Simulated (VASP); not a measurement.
# TiO2 (P1) in VASP: single point with PBE+D4

Aim: the single point of TiO2 with PBE+D4.

All numbers are computed with VASP 6.6.1; they aren't measurements. Logs are shortened: lines on timing, memory, paths and dates and some standing lists are left out, and cuts for length are marked.

### Step 1. The cell of the first run

The typed cell holds 6 atoms: a = 4.643 Å, b = 4.643 Å, c = 2.964 Å, α = 90.00°, β = 90.00°, γ = 90.00°.

### Step 2. Single point, PBE+D4

File INCAR:

```
PREC = Accurate
ENCUT = 600
EDIFF = 1E-6
ISMEAR = 0
SIGMA = 0.05
LREAL = F
LASPH = T
NELM = 120
ALGO = Normal
ISIF = 2
LWAVE = F
LCHARG = F
GGA = PE
IVDW = 13
NBANDS = 33
GGA_COMPAT = F
```

File KPOINTS:

```
regular mesh
0
Gamma
  9 9 12
```

File POSCAR:

```
TiO2
1.0
    4.6430645286      0.0000000000      0.0000000000
    0.0000000000      4.6430645286      0.0000000000
    0.0000000000      0.0000000000      2.9640243868
Ti O
2 4
Direct
    0.0346466923      0.0392790258     -0.1362192821
    0.4591135203      0.4733776692      0.5027121929
    0.3253672455      0.2748228917      0.1101729149
    0.2376061529      0.8094259773      0.4994068650
    0.6528391327      0.7003221292      0.0432520339
    0.7904272564      0.2027723068      0.4806752755
```

Potentials or basis: VASP PAW PBE potentials, release 64 (Ti_sv, O).

The run is started by

```sh
$ cat potpaw_PBE.64/Ti_sv/POTCAR potpaw_PBE.64/O/POTCAR > POTCAR
$ mpirun -np 1 vasp_std > vasp.out
```

OUTCAR:

```text
PREC = Accurate
   ENCUT = 600
   EDIFF = 1E-6
   ISMEAR = 0
   LREAL = F
   LASPH = T
   NELM = 120
   ISIF = 2
   GGA = PE
   IVDW = 13

 ion  position               nearest neighbor table
   1  0.035  0.039  0.864-   6 1.78   4 1.79   3 1.88   6 2.28   4 2.36   5 2.43
   2  0.459  0.473  0.503-   3 1.61   4 1.87   5 1.94   6 1.99   3 2.12   5 2.12
   3  0.325  0.275  0.110-   2 1.61   1 1.88   2 2.12
   4  0.238  0.809  0.499-   1 1.79   2 1.87   1 2.36
   5  0.653  0.700  0.043-   2 1.94   2 2.12   1 2.43
   6  0.790  0.203  0.481-   1 1.78   2 1.99   1 2.28

  LATTYP: Found a simple tetragonal cell.
 ALAT       =     4.6430645286
 C/A-ratio  =     0.6383767377

  Lattice vectors:

 A1 = (   4.6430645286,   0.0000000000,   0.0000000000)
 A2 = (   0.0000000000,   4.6430645286,   0.0000000000)
 A3 = (   0.0000000000,   0.0000000000,   2.9640243868)

Analysis of symmetry for initial positions (statically):
=====================================================================
 Subroutine PRICEL returns:
 Original cell was already a primitive cell.

 Routine SETGRP: Setting up the symmetry group for a
 simple tetragonal supercell.

 Subroutine GETGRP returns: Found  1 space group operations
 (whereof  1 operations were pure point group operations)
 out of a pool of 16 trial point group operations.

The static configuration has the point symmetry C_1 .

Analysis of symmetry for dynamics (positions and initial velocities):
=====================================================================
 Subroutine PRICEL returns:
 Original cell was already a primitive cell.

 Routine SETGRP: Setting up the symmetry group for a
 simple tetragonal supercell.

 Subroutine GETGRP returns: Found  1 space group operations
 (whereof  1 operations were pure point group operations)
 out of a pool of 16 trial point group operations.

The dynamic configuration has the point symmetry C_1 .

 Subroutine INISYM returns: Found  1 space group operations
 (whereof  1 operations are pure point group operations),
 and found     1 'primitive' translations

----------------------------------------------------------------------------------------

                                     Primitive cell

  volume of cell :      63.8986

  direct lattice vectors                    reciprocal lattice vectors
     4.643064529  0.000000000  0.000000000     0.215374995  0.000000000  0.000000000
     0.000000000  4.643064529  0.000000000     0.000000000  0.215374995  0.000000000
     0.000000000  0.000000000  2.964024387     0.000000000  0.000000000  0.337379140

  length of vectors
     4.643064529  4.643064529  2.964024387     0.215374995  0.215374995  0.337379140

  position of ions in fractional coordinates (direct lattice)
     0.034646692  0.039279026  0.863780718
     0.459113520  0.473377669  0.502712193
     0.325367245  0.274822892  0.110172915
     0.237606153  0.809425977  0.499406865
     0.652839133  0.700322129  0.043252034
     0.790427256  0.202772307  0.480675275

  ion indices of the primitive-cell ions
   primitive index   ion index
                 1           1
                 2           2
                 3           3
                 4           4
                 5           5
                 6           6

----------------------------------------------------------------------------------------

 KPOINTS: regular mesh

Automatic generation of k-mesh.
 Grid dimensions read from file:
 generate k-points for:    9    9   12

 Generating k-lattice:

  Cartesian coordinates                     Fractional coordinates (reciprocal lattice)
     0.023930555  0.000000000  0.000000000     0.111111111  0.000000000  0.000000000
     0.000000000  0.023930555  0.000000000     0.000000000  0.111111111  0.000000000
     0.000000000  0.000000000  0.028114928     0.000000000  0.000000000  0.083333333

  Length of vectors
     0.023930555  0.023930555  0.028114928

  Shift w.r.t. Gamma in fractional coordinates (k-lattice)
     0.000000000  0.000000000  0.000000000

 Subroutine IBZKPT returns following result:
 ===========================================

 Found    487 irreducible k-points:

 Following reciprocal coordinates:
            Coordinates               Weight
  0.000000  0.000000  0.000000      1.000000
  0.111111  0.000000  0.000000      2.000000
  0.000000  0.111111  0.000000      2.000000
  0.222222  0.000000  0.000000      2.000000
  0.000000  0.222222  0.000000      2.000000
  0.333333  0.000000  0.000000      2.000000
[... 16 lines left out ...]
  0.111111  0.444444  0.000000      2.000000
  0.222222  0.222222  0.000000      2.000000
 [... further k-points ...]
   k-points           NKPTS =    487   k-points in BZ     NKDIM =    487   number of bands    NBANDS=     33
   number of dos      NEDOS =    301   number of ions     NIONS =      6
   total plane-waves  NPLWV =  38400
   dimension x,y,z NGX =    40 NGY =   40 NGZ =   24
   dimension x,y,z NGXF=    80 NGYF=   80 NGZF=   48
   ions per type =               2   4
   NGX,Y,Z   is equivalent  to a cutoff of  14.32, 14.32, 13.46 a.u.
   NGXF,Y,Z  is equivalent  to a cutoff of  28.64, 28.64, 26.92 a.u.
 SYSTEM =  unknown system
   PREC   = accura    normal or accurate (medium, high low for compatibility)
   ISTART =      0    job   : 0-new  1-cont  2-samecut
   ICHARG =      2    charge: 1-file 2-atom 10-const
   ISPIN  =      1    spin polarized calculation?
   LNONCOLLINEAR =      F non collinear calculations
   LSORBIT =      F    spin-orbit coupling
   LASPH  =      T    aspherical Exc in radial PAW
   ENCUT  =  600.0 eV  44.10 Ry    6.64 a.u.   9.27  9.27  5.92*2*pi/ulx,y,z
   NELM   =    120;   NELMIN=  2; NELMDL= -5     # of ELM steps
   EDIFF  = 0.1E-05   stopping-criterion for ELM
   LREAL  =      F    real-space projection
[... 7 lines left out ...]
   TEBEG  =    0.0;   TEEND  =   0.0 temperature during run
   PSTRESS=    0.0 pullay stress
   NELECT =      48.0000    total number of electrons
   NUPDOWN=      -1.0000    fix difference up-down
   EMIN   =  10.00;   EMAX   =-10.00  energy-range for DOS
   EFERMI =   0.00;   METHOD = LEGACY
   ISMEAR =     0;   SIGMA  =   0.05  broadening in eV -4-tet -1-fermi 0-gaus
   EFERMI_NEDOS =   21; number of points for ismear=-14 and -15
   IALGO  =     38    algorithm
   IMIX   =      4    mixing-type and parameters
     AMIX     =   0.40;   BMIX     =  1.00
     AMIX_MAG =   1.60;   BMIX_MAG =  1.00
  volume/ion in A,a.u.               =      10.65        71.87
  Fermi-wavevector in a.u.,A,eV,Ry     =   1.488189  2.812270 30.132923  2.214707
  Thomas-Fermi vector in A             =   2.601255
   LORBIT       =      0    0 simple, 1 ext, 2 COOP (PROOUT), +10 PAW based schemes
   GGA     = PE    functional components
   LHFCALC =     F    Hartree Fock is set to
   AEXX    =    0.0000 exact exchange contribution
   IVDW    =    13    specifies the selected vdW correction
   LEPSILON=     F    determine dielectric tensor
   LRPA    =     F    only Hartree local field effects (RPA)
 non-spin polarized calculation
 Gauss-broadening in eV      SIGMA  =   0.05
  energy-cutoff  :      600.00
  volume of cell :       63.90
 maximum number of plane-waves:      2154
 NGX is ok and might be reduce to    40

 number of electron      47.9999998 magnetization

 Free energy of the ion-electron system (eV)
  ---------------------------------------------------
  ext. energy  EPLUGINS =         0.00000000
  ---------------------------------------------------
  free energy    TOTEN  =       -50.63474871 eV

  energy without entropy =      -50.63474871  energy(sigma->0) =      -50.63474871

 E-fermi :   5.5535     XC(G=0): -11.2296

 val. band max:        5.1888099936   @ k =   0.0000   0.0000   0.0000
 cond. band min:       6.5891327272   @ k =  -0.1111  -0.3333  -0.0833
 fundamental gap:      1.4003227335
 Fermi energy:         5.5535269384

 k-point     1 :       0.0000    0.0000    0.0000
  band No.  band energies     occupation
      1     -52.1530      2.00000
      2     -51.7759      2.00000
      3     -28.5895      2.00000
      4     -28.4774      2.00000
      5     -28.3595      2.00000
      6     -28.3547      2.00000
[... 25 lines left out ...]
     32      10.3784      0.00000
     33      10.9215      0.00000

 k-point     2 :       0.1111    0.0000    0.0000
  band No.  band energies     occupation
      1     -52.1530      2.00000
      2     -51.7759      2.00000
      3     -28.5887      2.00000
      4     -28.4760      2.00000
      5     -28.3599      2.00000
      6     -28.3553      2.00000
[... 25 lines left out ...]
     32      10.3082      0.00000
     33      10.9661      0.00000

 k-point     3 :       0.0000    0.1111    0.0000
  band No.  band energies     occupation
      1     -52.1530      2.00000
      2     -51.7759      2.00000
      3     -28.5883      2.00000
      4     -28.4761      2.00000
      5     -28.3622      2.00000
      6     -28.3539      2.00000
[... 25 lines left out ...]
     32      10.3395      0.00000
     33      10.9579      0.00000

 k-point     4 :       0.2222    0.0000    0.0000
  band No.  band energies     occupation
      1     -52.1529      2.00000
      2     -51.7760      2.00000
      3     -28.5867      2.00000
      4     -28.4722      2.00000
      5     -28.3611      2.00000
      6     -28.3567      2.00000
[... 673 lines left out ...]
     32       9.6684      0.00000
     33      11.1195      0.00000

 k-point    23 :       0.1111    0.4444    0.0000
  band No.  band energies     occupation
      1     -52.1526      2.00000
      2     -51.7762      2.00000
      3     -28.5796      2.00000
      4     -28.4695      2.00000
      5     -28.3783      2.00000
      6     -28.3519      2.00000
[... 25 lines left out ...]
     32      10.1350      0.00000
     33      11.1181      0.00000

 k-point    24 :       0.2222    0.2222    0.0000
  band No.  band energies     occupation
      1     -52.1528      2.00000
      2     -51.7761      2.00000
      3     -28.5812      2.00000
      4     -28.4810      2.00000
      5     -28.3704      2.00000
      6     -28.3536      2.00000
[... 25 lines left out ...]
     32      10.4626      0.00000
     33      11.0561      0.00000

 [... further k-points ...]

------------------------ aborting loop because EDIFF is reached ----------------------------------------

  DFT-D4 for vdW energy calculation

  Edisp (eV):   -1.21405

  FORCE on cell =-STRESS in cart. coord.  units (eV):
  Direction    XX          YY          ZZ          XY          YZ          ZX
  --------------------------------------------------------------------------------------
  -------------------------------------------------------------------------------------
  Total       4.74116     7.20143     7.34815     1.35950     6.05741     5.08555
  in kB     118.87878   180.56685   184.24571    34.08789   151.88211   127.51377
  external pressure =      161.23 kB  Pullay stress =        0.00 kB

 VOLUME and BASIS-vectors are now :
 -----------------------------------------------------------------------------
  energy-cutoff  :      600.00
  volume of cell :       63.90
      direct lattice vectors                 reciprocal lattice vectors
     4.643064529  0.000000000  0.000000000     0.215374995  0.000000000  0.000000000
     0.000000000  4.643064529  0.000000000     0.000000000  0.215374995  0.000000000
     0.000000000  0.000000000  2.964024387     0.000000000  0.000000000  0.337379140

 POSITION                                       TOTAL-FORCE (eV/Angst)
 -----------------------------------------------------------------------------------
      0.16087      0.18238      2.56027        -2.998661     -2.996856      1.641149
      2.13169      2.19792      1.49005         6.997597      7.187217      4.333168
      1.51070      1.27602      0.32656        -4.136739     -3.772713     -6.583751
      1.10322      3.75822      1.48025        -2.869118      0.845140      0.312444
      3.03117      3.25164      0.12820         1.228803     -1.006577      0.082870
      3.67000      0.94148      1.42473         1.778118     -0.256211      0.214119
 -----------------------------------------------------------------------------------
    total drift:                               -0.000410     -0.000329      0.001765

  FREE ENERGIE OF THE ION-ELECTRON SYSTEM (eV)
  ---------------------------------------------------
  free  energy   TOTEN  =       -51.8487959206 eV

  energy  without entropy=      -51.8487959206  energy(sigma->0) =      -51.84879592
```

Wall time 16 min (1 thread of Intel Xeon Platinum 8488C (Sapphire Rapids), shared host); peak memory 0.95 GiB.

What came out:

```
Free energy                : -51.8488 eV
Pressure                   : 16.1 GPa
Largest force              : 10.927 eV/Å
Band gap on the k mesh     : 1.40 eV (least direct gap 1.66 eV)
Dispersion energy per atom : -0.202 eV
```

Forces in eV/Å, atoms in the order of the input:
```
Ti  -2.999 -2.997  1.641
Ti   6.998  7.187  4.333
O   -4.137 -3.773 -6.584
O   -2.869  0.845  0.312
O    1.229 -1.007  0.083
O    1.778 -0.256  0.214
```

Caveat: the stress differs along the axes, from 12 to 18 GPa; forces of over 1 eV/Å act on the atoms, so gaps and moduli don't describe the material at rest.
